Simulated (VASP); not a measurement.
Here is a VASP 6.6.1 calculation.

File INCAR:

```
PREC     = Accurate       # precision mode
ENCUT    = 600            # plane-wave cutoff, eV
EDIFF    = 1E-6           # SCF threshold, eV
ISMEAR   = 0              # smearing method
SIGMA    = 0.1            # smearing width, eV
LREAL    = False          # projectors in reciprocal space
LASPH    = True           # aspherical terms in the spheres
NELM     = 60             # most SCF steps
ALGO     = Normal         # electronic algorithm
ISIF     = 3              # what is computed and relaxed
LWAVE    = False          # write WAVECAR
LCHARG   = False          # write CHGCAR
GGA      = PE             # functional
IBRION   = 2              # ionic algorithm
NSW      = 90             # ionic steps
EDIFFG   = -0.04          # ionic threshold
```

KPOINTS

```
Automatic mesh
0
Gamma
  6 6 6
```

File POSCAR:

```
In2GeO2
1.0
   -2.1123033000      2.1123033000      4.9812028500
    2.1123033000     -2.1123033000      4.9812028500
    2.1123033000      2.1123033000     -4.9812028500
In Ge O
2 1 2
Direct
    0.3750000000      0.3750000000      0.0000000000
    0.6250000000      0.6250000000      0.0000000000
    0.0000000000      0.0000000000      0.0000000000
    0.7500000000      0.2500000000      0.5000000000
    0.2500000000      0.7500000000      0.5000000000
```

Potentials or basis: VASP PAW PBE potentials, release 64 (In_d, Ge_d, O).

Run with:

```bash
$ cat potpaw_PBE.64/In_d/POTCAR potpaw_PBE.64/Ge_d/POTCAR potpaw_PBE.64/O/POTCAR > POTCAR
$ mpirun -np 1 vasp_std > vasp.out
```

Question: What does it give for the band gap on the k mesh?

Answer: Zero (bands 26 and 27 overlap by 2.31 eV).

Question: What does it give for the space group after relaxing (to 0.1 Å)?

Answer: I4/mmm (No. 139).

Question: Predict the relaxed volume.

Answer: 17.79 Å³/atom.

Question: What does it give for the relaxed cell?

Answer: a = 6.704 Å, b = 6.704 Å, c = 6.704 Å, α = 147.01°, β = 147.01°, γ = 47.34°.

The path:
```
step  energy change (eV)  largest force (eV/Å)  pressure (GPa)  volume (Å³)
   1              0.0000                4.7973           -7.13        88.90
   2             -1.4488                0.2520            4.03        78.91
   3             -1.4561                0.0603            2.50        79.58
   4             -1.4558                0.0255            2.89        79.40
   5             -1.5143                0.1105           -0.26        82.27
   6             -1.5198                0.2213           -1.87        83.87
   7             -1.5510                0.0956           -0.38        83.47
   8             -1.5593                0.0248            0.80        83.11
   9             -1.5593                0.0327            0.85        83.08
  10             -1.5647                0.1200            0.00        84.27
  11             -1.5657                0.2455           -0.72        85.19
  12             -1.5676                0.2657           -0.76        85.50
  13             -1.5715                0.3008           -0.90        86.15
  14             -1.5786                0.3685           -1.10        87.42
  15             -1.5833                0.3819           -1.22        89.83
  16             -1.5835                0.3841           -1.09        88.23
  17             -1.5941                0.1575            0.02        88.19
  18             -1.5947                0.0912            0.34        88.17
  19             -1.5947                0.0827            0.36        88.17
  20             -1.5958                0.0496            0.25        88.46
  21             -1.5966                0.0070            0.07        88.96
```

Caveat: a cell axis changed by over 15 % at a fixed basis, so the end point is rough; spin-orbit coupling is left out, which moves the levels of the heavy elements.

The PBE cell relaxation behind this (5 atoms in its input) took 41 min of wall time on one MPI rank of Intel Xeon Platinum 8259CL (Skylake/Cascade Lake). The host was shared with other jobs, which can slow a run.
